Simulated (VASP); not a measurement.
# RbBr in VASP: notebook

RbBr is run at these levels: PBE, HSEsol; tasks: single point, relaxation of cell and atoms.

Program: VASP 6.6.1. These are calculated values, not measurements. Logs are shortened: lines on timing, memory, paths and dates and some standing lists are left out, and cuts for length are marked.

## (1) The cell of the first run

It takes space group Fm-3m (No. 225, cubic). The conventional cell has a = 6.854 Å, b = 6.854 Å, c = 6.854 Å, α = 90.00°, β = 90.00°, γ = 90.00°. Within 4.5 Å of Rb (site symmetry m-3m) lie 6 Br at 3.43 Å. Within 4.5 Å of Br (site symmetry m-3m) lie 6 Rb at 3.43 Å.

## (2) Single point, PBE, non-collinear spin, zero start, spin-orbit coupling

File INCAR:

```
ALGO = Normal
EDIFF = 1E-7
ENCUT = 520
GGA = PE
GGA_COMPAT = F
ISIF = 2
ISMEAR = -1
LASPH = T
LCHARG = F
LORBIT = 11
LORBMOM = T
LREAL = F
LSORBIT = T
LWAVE = F
MAGMOM = 0 0 0 0 0 0
NBANDS = 28
NELM = 150
PREC = Accurate
SIGMA = 0.05
```

File KPOINTS:

```
k-points
0
Gamma
  5 5 5
```

File POSCAR:

```
RbBr
1.0
    0.0000000000      3.4270000000      3.4270000000
    3.4270000000      0.0000000000      3.4270000000
    3.4270000000      3.4270000000      0.0000000000
Rb Br
1 1
Direct
    0.0000000000      0.0000000000      0.0000000000
    0.5000000000      0.5000000000      0.5000000000
```

Potentials or basis: VASP PAW PBE potentials, release 64 (Rb_sv, Br).

Launch:

```bash
$ cat potpaw_PBE.64/Rb_sv/POTCAR potpaw_PBE.64/Br/POTCAR > POTCAR
$ mpirun -np 1 vasp_ncl > vasp.out
```

OUTCAR:

```text
EDIFF = 1E-7
   ENCUT = 520
   GGA = PE
   ISIF = 2
   ISMEAR = -1
   LASPH = T
   LORBIT = 11
   LREAL = F
   LSORBIT = T
   NELM = 150
   PREC = Accurate

 ion  position               nearest neighbor table
   1  0.000  0.000  0.000-   2 3.43   2 3.43   2 3.43   2 3.43   2 3.43   2 3.43
   2  0.500  0.500  0.500-   1 3.43   1 3.43   1 3.43   1 3.43   1 3.43   1 3.43

  LATTYP: Found a face centered cubic cell.
 ALAT       =     6.8540000000

  Lattice vectors:

 A1 = (   0.0000000000,   3.4270000000,   3.4270000000)
 A2 = (   3.4270000000,   0.0000000000,   3.4270000000)
 A3 = (   3.4270000000,   3.4270000000,   0.0000000000)

Analysis of symmetry for initial positions (statically):
=====================================================================
 Subroutine PRICEL returns:
 Original cell was already a primitive cell.

 Routine SETGRP: Setting up the symmetry group for a
 face centered cubic supercell.

 Subroutine GETGRP returns: Found 48 space group operations
 (whereof 48 operations were pure point group operations)
 out of a pool of 48 trial point group operations.

The static configuration has the point symmetry O_h .

Analysis of symmetry for dynamics (positions and initial velocities):
=====================================================================
 Subroutine PRICEL returns:
 Original cell was already a primitive cell.

 Routine SETGRP: Setting up the symmetry group for a
 face centered cubic supercell.

 Subroutine GETGRP returns: Found 48 space group operations
 (whereof 48 operations were pure point group operations)
 out of a pool of 48 trial point group operations.

The dynamic configuration has the point symmetry O_h .

Analysis of structural, dynamic, and magnetic symmetry:
=====================================================================
 Subroutine PRICEL returns:
 Original cell was already a primitive cell.

 Routine SETGRP: Setting up the symmetry group for a
 face centered cubic supercell.

 Subroutine GETGRP returns: Found 48 space group operations
 (whereof 48 operations were pure point group operations)
 out of a pool of 48 trial point group operations.

The overall configuration has the point symmetry O_h .

 Subroutine INISYM returns: Found 48 space group operations
 (whereof 48 operations are pure point group operations),
 and found     1 'primitive' translations

----------------------------------------------------------------------------------------

                                     Primitive cell

  volume of cell :      80.4956

  direct lattice vectors                    reciprocal lattice vectors
     0.000000000  3.427000000  3.427000000    -0.145900204  0.145900204  0.145900204
     3.427000000  0.000000000  3.427000000     0.145900204 -0.145900204  0.145900204
     3.427000000  3.427000000  0.000000000     0.145900204  0.145900204 -0.145900204

  length of vectors
     4.846509878  4.846509878  4.846509878     0.252706567  0.252706567  0.252706567

  position of ions in fractional coordinates (direct lattice)
     0.000000000  0.000000000  0.000000000
     0.500000000  0.500000000  0.500000000

  ion indices of the primitive-cell ions
   primitive index   ion index
                 1           1
                 2           2

----------------------------------------------------------------------------------------

 KPOINTS: k-points

Automatic generation of k-mesh.
 Grid dimensions read from file:
 generate k-points for:    5    5    5

 Generating k-lattice:

  Cartesian coordinates                     Fractional coordinates (reciprocal lattice)
    -0.029180041  0.029180041  0.029180041     0.200000000  0.000000000  0.000000000
     0.029180041 -0.029180041  0.029180041     0.000000000  0.200000000  0.000000000
     0.029180041  0.029180041 -0.029180041     0.000000000  0.000000000  0.200000000

  Length of vectors
     0.050541313  0.050541313  0.050541313

  Shift w.r.t. Gamma in fractional coordinates (k-lattice)
     0.000000000  0.000000000  0.000000000

 Subroutine IBZKPT returns following result:
 ===========================================

 Found     10 irreducible k-points:

 Following reciprocal coordinates:
            Coordinates               Weight
  0.000000  0.000000  0.000000      1.000000
  0.200000  0.000000  0.000000      8.000000
  0.400000  0.000000  0.000000      8.000000
  0.200000  0.200000  0.000000      6.000000
  0.400000  0.200000  0.000000     24.000000
 -0.400000  0.200000  0.000000     24.000000
 -0.200000  0.200000  0.000000     12.000000
[... 23 lines left out ...]
   EDIFFG = 0.1E-05   stopping-criterion for IOM
   NSW    =      0    number of steps for IOM
   IBRION =     -1    ionic relax: 0-MD 1-quasi-New 2-CG
   NFREE  =      0    steps in history (QN), initial steepest desc. (CG)
   ISIF   =      2    stress and relaxation
   ISYM   =      2    0-nonsym 1-usesym 2-fastsym
   POTIM  = 0.5000    time-step for ionic-motion
[... 65 lines left out ...]
  -------------------------------------------------------------------------------------
  Total        0.5177247      0.5177247      0.5177247      0.0000000     -0.0000000      0.0000000
  in kB       10.3047435     10.3047435     10.3047435      0.0000000     -0.0000000      0.0000000
  external PRESSURE =      10.3047435 kB  Pullay stress =       0.0000000 kB

 VOLUME and BASIS-vectors are now :
 -----------------------------------------------------------------------------
  energy-cutoff  :      520.00
  volume of cell :       80.50
      direct lattice vectors                 reciprocal lattice vectors
     0.000000000  3.427000000  3.427000000    -0.145900204  0.145900204  0.145900204
     3.427000000  0.000000000  3.427000000     0.145900204 -0.145900204  0.145900204
     3.427000000  3.427000000  0.000000000     0.145900204  0.145900204 -0.145900204

 POSITION                                       TOTAL-FORCE (eV/Angst)
 -----------------------------------------------------------------------------------
      0.00000      0.00000      0.00000         0.000000      0.000000      0.000000
      3.42700      3.42700      3.42700        -0.000000     -0.000000     -0.000000
 -----------------------------------------------------------------------------------
    total drift:                                0.000000      0.000000      0.000000

  FREE ENERGIE OF THE ION-ELECTRON SYSTEM (eV)
  ---------------------------------------------------
  free  energy   TOTEN  =        -6.1494807341 eV

  energy  without entropy=       -6.1494807340  energy(sigma->0) =       -6.14948073

 orbital moment (x)

 # of ion     p       d       tot
 ----------------------------------------
  1         0.000  -0.000  -0.000
  2         0.000   0.000   0.000
 ----------------------------------------
            0.000  -0.000  -0.000

 orbital moment (y)

 # of ion     p       d       tot
 ----------------------------------------
  1         0.000   0.000   0.000
  2         0.000  -0.000  -0.000
 ----------------------------------------
            0.000   0.000   0.000

 orbital moment (z)

 # of ion     p       d       tot
 ----------------------------------------
  1         0.000   0.000   0.000
  2         0.000   0.000   0.000
 ----------------------------------------
            0.000   0.000   0.000

 Spin-Orbit-Coupling matrix elements

 Ion:    1  E_soc:     -0.0529938
 l=   1
     0.0000000    -0.0088232    -0.0088232
    -0.0088232     0.0000000    -0.0088232
    -0.0088232    -0.0088232     0.0000000
 l=   2
     0.0000000     0.0000008     0.0000000     0.0000008    -0.0000100
     0.0000008     0.0000000    -0.0000075     0.0000008    -0.0000025
     0.0000000    -0.0000075     0.0000000    -0.0000075     0.0000000
     0.0000008     0.0000008    -0.0000075     0.0000000    -0.0000025
    -0.0000100    -0.0000025     0.0000000    -0.0000025     0.0000000
 l=   3
     0.0000000     0.0000000     0.0000000     0.0000000     0.0000000     0.0000000     0.0000000
     0.0000000     0.0000000     0.0000000     0.0000000     0.0000000     0.0000000     0.0000000
     0.0000000     0.0000000     0.0000000     0.0000000     0.0000000     0.0000000     0.0000000
     0.0000000     0.0000000     0.0000000     0.0000000     0.0000000     0.0000000     0.0000000
     0.0000000     0.0000000     0.0000000     0.0000000     0.0000000     0.0000000     0.0000000
     0.0000000     0.0000000     0.0000000     0.0000000     0.0000000     0.0000000     0.0000000
     0.0000000     0.0000000     0.0000000     0.0000000     0.0000000     0.0000000     0.0000000

 Ion:    2  E_soc:     -0.0514682
 l=   1
     0.0000000    -0.0085776    -0.0085776
    -0.0085776     0.0000000    -0.0085776
    -0.0085776    -0.0085776     0.0000000
 l=   2
     0.0000000    -0.0000000     0.0000000    -0.0000000    -0.0000004
    -0.0000000     0.0000000    -0.0000003    -0.0000000    -0.0000001
     0.0000000    -0.0000003     0.0000000    -0.0000003     0.0000000
    -0.0000000    -0.0000000    -0.0000003     0.0000000    -0.0000001
    -0.0000004    -0.0000001     0.0000000    -0.0000001     0.0000000
 l=   3
     0.0000000     0.0000000     0.0000000     0.0000000     0.0000000     0.0000000     0.0000000
     0.0000000     0.0000000     0.0000000     0.0000000     0.0000000     0.0000000     0.0000000
     0.0000000     0.0000000     0.0000000     0.0000000     0.0000000     0.0000000     0.0000000
     0.0000000     0.0000000     0.0000000     0.0000000     0.0000000     0.0000000     0.0000000
     0.0000000     0.0000000     0.0000000     0.0000000     0.0000000     0.0000000     0.0000000
     0.0000000     0.0000000     0.0000000     0.0000000     0.0000000     0.0000000     0.0000000
     0.0000000     0.0000000     0.0000000     0.0000000     0.0000000     0.0000000     0.0000000

 total charge

# of ion       s       p       d       tot
------------------------------------------
    1        1.940   5.351   0.023   7.315
    2        1.600   3.300   0.001   4.901
--------------------------------------------------
tot          3.540   8.651   0.024  12.216

 magnetization (x)

# of ion       s       p       d       tot
------------------------------------------
    1        0.000  -0.000   0.000   0.000
    2       -0.000   0.000   0.000  -0.000
--------------------------------------------------
tot          0.000  -0.000   0.000   0.000

 magnetization (y)

# of ion       s       p       d       tot
------------------------------------------
    1        0.000  -0.000   0.000   0.000
    2       -0.000  -0.000   0.000  -0.000
--------------------------------------------------
tot          0.000  -0.000   0.000   0.000

 magnetization (z)

# of ion       s       p       d       tot
------------------------------------------
    1        0.000   0.000   0.000   0.000
    2        0.000   0.000   0.000   0.000
--------------------------------------------------
tot          0.000   0.000   0.000   0.000
```

Run time: 53 s. Hardware: 1 thread of Intel Xeon Platinum 8488C (Sapphire Rapids), shared host; peak memory 0.38 GiB.

What came out:

```yaml
Free_energy: -6.1495 eV
Pressure: 1.0 GPa
Net_moment: 0.00 μB per cell
Valence_electrons_inside_the_program's_atomic_spheres: Rb 7.32; Br 4.90
```

Moments on the atoms (μB; x, y, z):
```
Rb  0.00 0.00 0.00
Br  0.00 0.00 0.00
```

## (3) Single point, PBE, non-collinear spin, zero start, spin-orbit coupling

This run uses another cell than the first one, of 43.18 Å³/atom.

File INCAR:

```
SYSTEM = RbBr
  PREC = Accurate
  ENCUT = 520
  EDIFF = 1E-6
  ISMEAR = -1
  SIGMA = 0.05
  LREAL = .FALSE.
  LASPH = .TRUE.
  NELM = 150
  ALGO = Normal
  ISIF = 2
  LWAVE = .FALSE.
  LCHARG = .TRUE.
  MAGMOM = 0 0 0 0 0 0
  LORBIT = 11
  LSORBIT = .TRUE.
  GGA_COMPAT = .FALSE.
  LORBMOM = .TRUE.
  GGA = PE
  LVHAR = .TRUE.
  NBANDS = 28
```

File KPOINTS:

```
Automatic mesh
0
G
  5 5 5
  0 0 0
```

File POSCAR:

```
RbBr
1.0
    0.0000000000      3.5084044605      3.5084044605
    3.5084044605      0.0000000000      3.5084044605
    3.5084044605      3.5084044605      0.0000000000
Rb Br
1 1
Direct
    0.0000000000      0.0000000000      0.0000000000
    0.5000000000      0.5000000000      0.5000000000
```

Potentials or basis: VASP PAW PBE potentials, release 64 (Rb_sv, Br).

Launch:

```bash
$ cat potpaw_PBE.64/Rb_sv/POTCAR potpaw_PBE.64/Br/POTCAR > POTCAR
$ mpirun -np 1 vasp_ncl > vasp.out
```

Run time: 82 s. Hardware: 1 thread of Intel Xeon Platinum 8488C (Sapphire Rapids), shared host; peak memory 0.48 GiB.

It converged, with:

- Free energy: -6.1677 eV
- Pressure: 0.0 GPa
- Net moment: 0.00 μB per cell
- Valence electrons inside the program's atomic spheres: Rb 7.31; Br 4.89

Moments on the atoms (μB; x, y, z):
```
Rb  0.00 0.00 0.00
Br  0.00 0.00 0.00
```

## (4) Relaxation of cell and atoms, PBE, non-collinear spin, zero start, spin-orbit coupling

File INCAR:

```
PREC = Accurate
ENCUT = 600
EDIFF = 1E-7
ISMEAR = -1
SIGMA = 0.05
LREAL = False
LASPH = True
NELM = 150
ALGO = Normal
ISIF = 3
LWAVE = False
LCHARG = False
LNONCOLLINEAR = True
MAGMOM = 0 0 0 0 0 0
LORBIT = 11
LSORBIT = True
GGA_COMPAT = False
LORBMOM = True
GGA = PE
IBRION = 2
NSW = 80
EDIFFG = -0.02
```

File KPOINTS:

```
Automatic mesh
0
Gamma
  5 5 5
```

File POSCAR:

```
RbBr
1.0
    0.0000000000      3.4270000000      3.4270000000
    3.4270000000      0.0000000000      3.4270000000
    3.4270000000      3.4270000000      0.0000000000
Rb Br
1 1
Direct
    0.0000000000      0.0000000000      0.0000000000
    0.5000000000      0.5000000000      0.5000000000
```

Launch:

```bash
$ cat potpaw_PBE.64/Rb_sv/POTCAR potpaw_PBE.64/Br/POTCAR > POTCAR
$ mpirun -np 1 vasp_ncl > vasp.out
```

Run time: 2.7 min. Hardware: 1 thread of Intel Xeon Platinum 8488C (Sapphire Rapids), shared host; peak memory 0.5 GiB.

The run converged. Its results:

```
Free energy                                           : -6.1676 eV
Relaxed volume                                        : 43.53 Å³/atom
Relaxed cell                                          : a = 4.975 Å, b = 4.975 Å, c = 4.975 Å, α = 60.00°, β = 60.00°, γ = 60.00°
Space group after relaxing (to 0.1 Å)                 : Fm-3m (No. 225)
Energy gained by relaxing                             : 9.1 meV/atom
Ionic steps                                           : 3
Pressure after relaxing                               : -0.1 GPa
Net moment                                            : 0.00 μB per cell
Valence electrons inside the program's atomic spheres : Rb 7.31; Br 4.89
```

Step by step:
| step | energy change (eV) | largest force (eV/Å) | pressure (GPa) | volume (Å³) |
| --- | --- | --- | --- | --- |
| 1 | 0.0000 | 0.0000 | 1.03 | 80.50 |
| 2 | -0.0140 | 0.0000 | 0.46 | 83.56 |
| 3 | -0.0181 | 0.0000 | -0.06 | 87.06 |

Final structure:
```xyz
2
Lattice="0.0000 3.5177 3.5177 3.5177 0.0000 3.5177 3.5177 3.5177 0.0000" Properties=species:S:1:pos:R:3 pbc="T T T"
Rb    0.0000    0.0000    0.0000
Br    3.5177    3.5177    3.5177
```

Moments on the atoms (μB; x, y, z):
```
Rb  0.00 0.00 0.00
Br  0.00 0.00 0.00
```

PBE usually gives volumes a little too large and moduli too small. Zero-point motion and thermal expansion aren't in these numbers.

## (5) Single point, HSEsol (last atom moved by 0.04 Å along z, cell strained by +1.0% along z)

File POSCAR:

```
RbBr
1.0
    0.0000000000      3.4270000000      3.4612700000
    3.4270000000      0.0000000000      3.4612700000
    3.4270000000      3.4270000000      0.0000000000
Rb Br
1 1
Direct
    0.0000000000      0.0000000000      0.0000000000
    0.5058360100      0.5058360100      0.4941639900
```

File INCAR.step1:

```
ISMEAR = 0
SIGMA = 0.03
LWAVE = True
LCHARG = False
ISIF = 2
PREC = Accurate
LASPH = True
LREAL = False
ALGO = Normal
EDIFF = 1E-5
NELM = 120
GGA_COMPAT = False
ENCUT = 290
EFERMI = MIDGAP
GGA = PE
```

File INCAR.step2:

```
GGA = PS
LHFCALC = True
HFSCREEN = 0.2
ISMEAR = 0
SIGMA = 0.03
LWAVE = False
LCHARG = False
ISIF = 2
PREC = Accurate
LASPH = True
LREAL = False
ALGO = Normal
EDIFF = 1E-6
NELM = 120
GGA_COMPAT = False
ENCUT = 290
EFERMI = MIDGAP
PRECFOCK = Normal
ISTART = 1
```

File KPOINTS:

```
Automatic mesh
0
Gamma
  4 4 4
  0 0 0
```

Launch:

```bash
$ cat potpaw_PBE.64/Rb_sv/POTCAR potpaw_PBE.64/Br/POTCAR > POTCAR
$ cp INCAR.step1 INCAR
$ mpirun -np 1 vasp_std > vasp.out
$ cp INCAR.step2 INCAR
$ mpirun -np 1 vasp_std > vasp.out
```

Wall time 6.2 min (1 thread of AMD EPYC 7R13 (Zen 3), shared host); peak memory 0.22 GiB.

The run converged. Its results:

```
Free energy            : -7.2795 eV
Pressure               : -0.2 GPa
Largest force          : 0.038 eV/Å
Band gap on the k mesh : 5.38 eV
```

Forces on the atoms (eV/Å):
```
Rb   0.000  0.000  0.038
Br   0.000  0.000 -0.038
```

Stress tensor (GPa, compression positive):
```
-0.10  0.00  0.00
 0.00 -0.10  0.00
 0.00  0.00 -0.35
```

Levels at points of the mesh, in eV from the valence-band top:
```
           k point  band 6  band 7  band 8  band 9  band 10  band 11
(0.00, 0.00, 0.00)   -0.01    0.00    0.00    5.38     8.44     8.51
(0.50, 0.00, 0.00)   -1.03   -0.37   -0.37    7.83     8.87    10.83
(0.50, 0.50, 0.00)   -0.52   -0.17   -0.17    6.69     8.29    10.22
(0.50, 0.00, 0.50)   -0.51   -0.18   -0.18    6.68     8.30    10.29
```

Caveat: the cell differs from its parent crystal (last atom moved by 0.04 Å along z, cell strained by +1.0% along z); the PAW data sets were made with another functional, which shifts forces and pressure a little.

## (6) Summary

```tsv
task	level	spin	cell	k mesh	cutoff (eV)	smearing	dipole correction	tolerance level	purpose	share of exact exchange	grid for exact exchange (PRECFOCK)	pressure (GPa)	moment (μB)
single point	PBE	non-collinear, zero start, SOC	a = 4.847 Å, angles 60.0°, 2 atoms, atomic positions A	5 × 5 × 5	520	fermi-dirac 0.05 eV	no	-	-	-	-	1.0	0.00
single point	PBE	non-collinear, zero start, SOC	a = 4.962 Å, angles 60.0°, 2 atoms, atomic positions A	5 × 5 × 5	520	fermi-dirac 0.05 eV	no	-	-	-	-	0.0	0.00
relaxation of cell and atoms	PBE	non-collinear, zero start, SOC	relaxed from a = 4.847 Å, angles 60.0°, 2 atoms, atomic positions A	5 × 5 × 5	600	fermi-dirac 0.05 eV	no	-	-	-	-	-0.1	0.00
single point	HSEsol	off	a = 4.871, b = 4.871, c = 4.847 Å, angles 60.2, 60.2, 59.7°, 2 atoms, atomic positions B	4 × 4 × 4	290	gaussian 0.03 eV	-	standard	energy	0.25	Normal	-0.2	-
```

Alike in all rows: potentials or basis VASP PAW PBE potentials, release 64 (Rb_sv, Br).

Caveats: the PAW data sets were made with another functional, which shifts forces and pressure a little (at least some runs).

Total energies depend on the potentials used, so only differences within one code and one set of settings carry meaning.
